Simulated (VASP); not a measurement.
# ZnSe (F-43m) in VASP: notebook

ZnSe is run at these levels: LDA, PBE; tasks: elastic constants, G0W0 quasiparticle levels.

Everything below comes from runs of VASP 6.6.1. Logs are shortened: lines on timing, memory, paths and dates and some standing lists are left out, and cuts for length are marked.

## (1) The cell of the first run

It takes space group F-43m (No. 216, cubic). Conventional cell: a = 5.668 Å, b = 5.668 Å, c = 5.668 Å, α = 90.00°, β = 90.00°, γ = 90.00°. Se (site symmetry -43m) has 4 Zn at 2.45 Å within 3.2 Å. Within 3.2 Å of Zn (site symmetry -43m) lie 4 Se at 2.45 Å.

## (2) Elastic constants, LDA

INCAR

```
SYSTEM = ZnSe
PREC = Accurate
ENCUT = 600
EDIFF = 1E-8
ISMEAR = 0
SIGMA = 0.01
LREAL = .FALSE.
LASPH = .TRUE.
NELM = 80
ALGO = Normal
ISIF = 3
LWAVE = .FALSE.
LCHARG = .TRUE.
GGA = CA
NBANDS = 16
IBRION = 6
NFREE = 2
POTIM = 0.015
NSW = 1
```

KPOINTS

```
Automatic mesh
0
G
  7 7 7
  0 0 0
```

POSCAR

```
ZnSe
1.0
    0.0000000000      2.8338000000      2.8338000000
    2.8338000000      0.0000000000      2.8338000000
    2.8338000000      2.8338000000      0.0000000000
Se Zn
1 1
Direct
    0.7500000000      0.7500000000      0.7500000000
    0.0000000000      0.0000000000      0.0000000000
```

Potentials or basis: VASP PAW LDA potentials, release 64 (Se, Zn).

Launch:

```console
$ cat potpaw_LDA.64/Se/POTCAR potpaw_LDA.64/Zn/POTCAR > POTCAR
$ mpirun -np 1 vasp_std > vasp.out
```

OUTCAR:

```text
SYSTEM = ZnSe
   PREC = Accurate
   ENCUT = 600
   EDIFF = 1E-8
   ISMEAR = 0
   LREAL = .FALSE.
   LASPH = .TRUE.
   NELM = 80
   ISIF = 3
   GGA = CA
   IBRION = 6
   NFREE = 2
   POTIM = 0.015
   NSW = 1

 ion  position               nearest neighbor table
   1  0.750  0.750  0.750-   2 2.45   2 2.45   2 2.45   2 2.45
   2  0.000  0.000  0.000-   1 2.45   1 2.45   1 2.45   1 2.45

  LATTYP: Found a face centered cubic cell.
 ALAT       =     5.6676000000

  Lattice vectors:

 A1 = (   0.0000000000,   2.8338000000,   2.8338000000)
 A2 = (   2.8338000000,   0.0000000000,   2.8338000000)
 A3 = (   2.8338000000,   2.8338000000,   0.0000000000)

Analysis of symmetry for initial positions (statically):
=====================================================================
 Subroutine PRICEL returns:
 Original cell was already a primitive cell.

 Routine SETGRP: Setting up the symmetry group for a
 face centered cubic supercell.

 Subroutine GETGRP returns: Found 24 space group operations
 (whereof 24 operations were pure point group operations)
 out of a pool of 48 trial point group operations.

The static configuration has the point symmetry T_d .

Analysis of symmetry for dynamics (positions and initial velocities):
=====================================================================
 Subroutine PRICEL returns:
 Original cell was already a primitive cell.

 Routine SETGRP: Setting up the symmetry group for a
 face centered cubic supercell.

 Subroutine GETGRP returns: Found 24 space group operations
 (whereof 24 operations were pure point group operations)
 out of a pool of 48 trial point group operations.

The dynamic configuration has the point symmetry T_d .

 Subroutine INISYM returns: Found 24 space group operations
 (whereof 24 operations are pure point group operations),
 and found     1 'primitive' translations

----------------------------------------------------------------------------------------

                                     Primitive cell

  volume of cell :      45.5132

  direct lattice vectors                    reciprocal lattice vectors
     0.000000000  2.833800000  2.833800000    -0.176441527  0.176441527  0.176441527
     2.833800000  0.000000000  2.833800000     0.176441527 -0.176441527  0.176441527
     2.833800000  2.833800000  0.000000000     0.176441527  0.176441527 -0.176441527

  length of vectors
     4.007598393  4.007598393  4.007598393     0.305605690  0.305605690  0.305605690

  position of ions in fractional coordinates (direct lattice)
     0.750000000  0.750000000  0.750000000
     0.000000000  0.000000000  0.000000000

  ion indices of the primitive-cell ions
   primitive index   ion index
                 1           1
                 2           2

----------------------------------------------------------------------------------------

 KPOINTS: Automatic mesh

Automatic generation of k-mesh.
 Grid dimensions read from file:
 generate k-points for:    7    7    7

 Generating k-lattice:

  Cartesian coordinates                     Fractional coordinates (reciprocal lattice)
    -0.025205932  0.025205932  0.025205932     0.142857143  0.000000000  0.000000000
     0.025205932 -0.025205932  0.025205932     0.000000000  0.142857143  0.000000000
     0.025205932  0.025205932 -0.025205932     0.000000000  0.000000000  0.142857143

  Length of vectors
     0.043657956  0.043657956  0.043657956

  Shift w.r.t. Gamma in fractional coordinates (k-lattice)
     0.000000000  0.000000000  0.000000000

 Subroutine IBZKPT returns following result:
 ===========================================

 Found     20 irreducible k-points:

 Following reciprocal coordinates:
            Coordinates               Weight
  0.000000  0.000000  0.000000      1.000000
  0.142857  0.000000  0.000000      8.000000
  0.285714  0.000000  0.000000      8.000000
  0.428571  0.000000  0.000000      8.000000
  0.142857  0.142857  0.000000      6.000000
[... 43 lines left out ...]
   PSTRESS=    0.0 pullay stress
   NELECT =      18.0000    total number of electrons
   NUPDOWN=      -1.0000    fix difference up-down
   EMIN   =  10.00;   EMAX   =-10.00  energy-range for DOS
   EFERMI =   0.00;   METHOD = LEGACY
   ISMEAR =     0;   SIGMA  =   0.01  broadening in eV -4-tet -1-fermi 0-gaus
   EFERMI_NEDOS =   21; number of points for ismear=-14 and -15
   IALGO  =     38    algorithm
   IMIX   =      4    mixing-type and parameters
     AMIX     =   0.40;   BMIX     =  1.00
     AMIX_MAG =   1.60;   BMIX_MAG =  1.00
  volume/ion in A,a.u.               =      22.76       153.57
  Fermi-wavevector in a.u.,A,eV,Ry     =   1.201673  2.270834 19.647073  1.444019
  Thomas-Fermi vector in A             =   2.337476
   LORBIT       =      0    0 simple, 1 ext, 2 COOP (PROOUT), +10 PAW based schemes
   GGA     = CA    functional components
   LHFCALC =     F    Hartree Fock is set to
   AEXX    =    0.0000 exact exchange contribution
   IVDW    =     0    specifies the selected vdW correction
   LEPSILON=     F    determine dielectric tensor
   LRPA    =     F    only Hartree local field effects (RPA)
 finite differences with symmetry
 non-spin polarized calculation
 Gauss-broadening in eV      SIGMA  =   0.01
  energy-cutoff  :      600.00
  volume of cell :       45.51
 maximum number of plane-waves:      1532
   NGX = 17   NGY = 17   NGZ = 17

--------------------------------------- Ionic step        1  -------------------------------------------

 number of electron      17.9999993 magnetization

 Free energy of the ion-electron system (eV)
  ---------------------------------------------------
  ext. energy  EPLUGINS =         0.00000000
  ---------------------------------------------------
  free energy    TOTEN  =        -7.34875070 eV

  energy without entropy =       -7.34875070  energy(sigma->0) =       -7.34875070

------------------------ aborting loop because EDIFF is reached ----------------------------------------

  FORCE on cell =-STRESS in cart. coord.  units (eV):
  Direction    XX          YY          ZZ          XY          YZ          ZX
  --------------------------------------------------------------------------------------
  -------------------------------------------------------------------------------------
  Total       -0.8836557     -0.8836557     -0.8836557      0.0000000      0.0000000     -0.0000000
  in kB      -31.1068523    -31.1068523    -31.1068523      0.0000000      0.0000000     -0.0000000
  external PRESSURE =     -31.1068523 kB  Pullay stress =       0.0000000 kB
[... 89 lines left out ...]
  FREE ENERGIE OF THE ION-ELECTRON SYSTEM (eV)
  ---------------------------------------------------
  free  energy   TOTEN  =        -7.3593192633 eV

  energy  without entropy=       -7.3593192633  energy(sigma->0) =       -7.35931926

[... ionic steps 4 to 14 ...]

--------------------------------------- Ionic step       15  -------------------------------------------

 number of electron      17.9999992 magnetization

------------------------ aborting loop because EDIFF is reached ----------------------------------------
[... 67 lines left out ...]
--------------------------------------- Ionic step       17  -------------------------------------------

 number of electron      17.9999998 magnetization

 Free energy of the ion-electron system (eV)
  ---------------------------------------------------
  ext. energy  EPLUGINS =         0.00000000
  ---------------------------------------------------
  free energy    TOTEN  =        -7.34816179 eV

  energy without entropy =       -7.34816179  energy(sigma->0) =       -7.34816179

 E-fermi :   1.5748     XC(G=0):  -9.6986

 val. band max:        1.5259468240   @ k =   0.0000   0.0000   0.0000
 cond. band min:       2.5765179508   @ k =   0.0000   0.0000   0.0000
 fundamental gap:      1.0505711268
 Fermi energy:         1.5747943691

 k-point     1 :       0.0000    0.0000    0.0000
  band No.  band energies     occupation
      1     -11.7813      2.00000
      2      -5.1785      2.00000
      3      -5.1702      2.00000
      4      -5.1619      2.00000
      5      -4.8112      2.00000
      6      -4.8111      2.00000
[... 433 lines left out ...]
      3      -5.1405      2.00000
      4      -5.1238      2.00000
      5      -4.8255      2.00000
      6      -4.8022      2.00000
[... 8 lines left out ...]
     15      12.8255      0.00000
     16      13.2718      0.00000

 [... further k-points ...]

------------------------ aborting loop because EDIFF is reached ----------------------------------------

  FORCE on cell =-STRESS in cart. coord.  units (eV):
  Direction    XX          YY          ZZ          XY          YZ          ZX
  --------------------------------------------------------------------------------------
  -------------------------------------------------------------------------------------
  Total       -0.8852156     -0.8831971     -0.8831971      0.0000000      0.0686921      0.0000000
  in kB      -31.1617641    -31.0907093    -31.0907093      0.0000000      2.4181313      0.0000000
  external PRESSURE =     -31.1143942 kB  Pullay stress =       0.0000000 kB
[... 17 lines left out ...]
  FREE ENERGIE OF THE ION-ELECTRON SYSTEM (eV)
  ---------------------------------------------------
  free  energy   TOTEN  =        -7.3481617868 eV

  energy  without entropy=       -7.3481617868  energy(sigma->0) =       -7.34816179

 INTERNAL STRAIN TENSORS FROM STRAINED CELLS
 ============================================

 INTERNAL STRAIN TENSOR FOR ION    1 for displacements in x,y,z  (eV/Angst):
          X           Y           Z          XY          YZ          ZX
  --------------------------------------------------------------------------------
  x    -0.00000     0.00000     0.00000    -0.00000     4.57972    -0.00000
  y    -0.00000     0.00000     0.00000     0.00000     0.00000     4.57984
  z    -0.00000     0.00000    -0.00000     4.57952     0.00000    -0.00000

 INTERNAL STRAIN TENSORS FROM DISPLACED ATOMS
 ============================================

 INTERNAL STRAIN TENSOR FOR ION    1 for displacements in x,y,z  (eV/Angst):
          X           Y           Z          XY          YZ          ZX
  --------------------------------------------------------------------------------
  x    -0.00000     0.00000     0.00000     0.00000     4.57506     0.00000
  y     0.00000    -0.00000     0.00000     0.00000     0.00000     4.57506
  z     0.00000     0.00000    -0.00000     4.57506     0.00000     0.00000

 INTERNAL STRAIN TENSOR FOR ION    2 for displacements in x,y,z  (eV/Angst):
          X           Y           Z          XY          YZ          ZX
  --------------------------------------------------------------------------------
  x    -0.00000     0.00000     0.00000     0.00000    -4.57622     0.00000
  y    -0.00000    -0.00000    -0.00000     0.00000     0.00000    -4.57622
  z     0.00000     0.00000    -0.00000    -4.57622     0.00000     0.00000

 Eigenvectors and eigenvalues of the dynamical matrix
 ----------------------------------------------------

   1 f  =    6.008233 THz    37.750840 2PiTHz  200.413076 cm-1    24.848043 meV
             X         Y         Z           dx          dy          dz
      4.250700  4.250700  4.250700     0.000000    0.673774    0.000000
      0.000000  0.000000  0.000000     0.000000   -0.738938    0.000000
[... 21 lines left out ...]
   6 f/i=    0.005884 THz     0.036970 2PiTHz    0.196266 cm-1     0.024334 meV
             X         Y         Z           dx          dy          dz
      4.250700  4.250700  4.250700     0.000000    0.000000    0.738938
      0.000000  0.000000  0.000000     0.000000    0.000000    0.673774

--------------------------------------------------------------------------------------------------------

 ELASTIC MODULI CONTR FROM IONIC RELAXATION (kBar)
 Direction    XX          YY          ZZ          XY          YZ          ZX
 --------------------------------------------------------------------------------
 XX          -0.0000      0.0000     -0.0000     -0.0000     -0.0000     -0.0000
 YY           0.0000     -0.0000      0.0000     -0.0000     -0.0000      0.0000
 ZZ          -0.0000      0.0000     -0.0000      0.0000     -0.0000     -0.0000
 XY          -0.0000     -0.0000      0.0000   -139.4770      0.0000      0.0000
 YZ          -0.0000     -0.0000     -0.0000      0.0000   -139.4770     -0.0000
 ZX          -0.0000      0.0000     -0.0000      0.0000     -0.0000   -139.4770
 --------------------------------------------------------------------------------

 TOTAL ELASTIC MODULI (kBar)
 Direction    XX          YY          ZZ          XY          YZ          ZX
 --------------------------------------------------------------------------------
 XX         863.4351    468.1334    468.1334      0.0000     -0.0000     -0.0000
 YY         468.1334    863.4351    468.1334     -0.0000     -0.0000      0.0000
 ZZ         468.1334    468.1334    863.4351      0.0000     -0.0000     -0.0000
 XY           0.0000     -0.0000      0.0000    409.4252      0.0000      0.0000
 YZ          -0.0000     -0.0000     -0.0000      0.0000    409.4252     -0.0000
 ZX          -0.0000      0.0000     -0.0000      0.0000     -0.0000    409.4252
 --------------------------------------------------------------------------------
```

It took 3.1 min on 1 thread of Intel Xeon 6975P-C (Granite Rapids), shared host; peak memory 0.28 GiB.

What came out:

- Elastic constants C11, C12, C44: 83, 44, 41 GPa
- Voigt bulk modulus: 57 GPa
- Highest phonon frequency at Γ, LO-TO splitting left out: 200 cm⁻¹

Phonon frequencies in cm⁻¹ (negative: imaginary):
```
              q point        frequencies
(0.000, 0.000, 0.000)  0 0 0 200 200 200
```

Elastic tensor in Voigt notation (GPa, in the Cartesian axes of the cell as first typed):
```
83 44 44  0  0  0
44 83 44  0  0  0
44 44 83  0  0  0
 0  0  0 41  0  0
 0  0  0  0 41  0
 0  0  0  0  0 41
```

Clamped-ion elastic tensor (GPa):
```
83 44 44  0  0  0
44 83 44  0  0  0
44 44 83  0  0  0
 0  0  0 55  0  0
 0  0  0  0 55  0
 0  0  0  0  0 55
```

On the elastic constants: the cell is under a tension of 3.1 GPa (a pressure of −3.1 GPa), the mean of the first three numbers on the first "in kB" line of OUTCAR. By convention, VASP's IBRION = 6 tables give the curvature of the energy in logarithmic strain, while the moduli and stability follow from the slopes of stress against strain. In a stressed cell the two differ by the pressure in the nine constants of the upper-left block (C11, C12, …, C33). So 3.1 GPa was taken from those nine, and the others, such as C44, are unchanged. That makes C11 83 GPa in place of 86, and the Voigt bulk modulus 57 GPa in place of 60. The table in the OUTCAR excerpt is as VASP printed it.

Caveat: the cell is under stress, which shifts elastic constants.

(Part 1 of 2 ends here.)
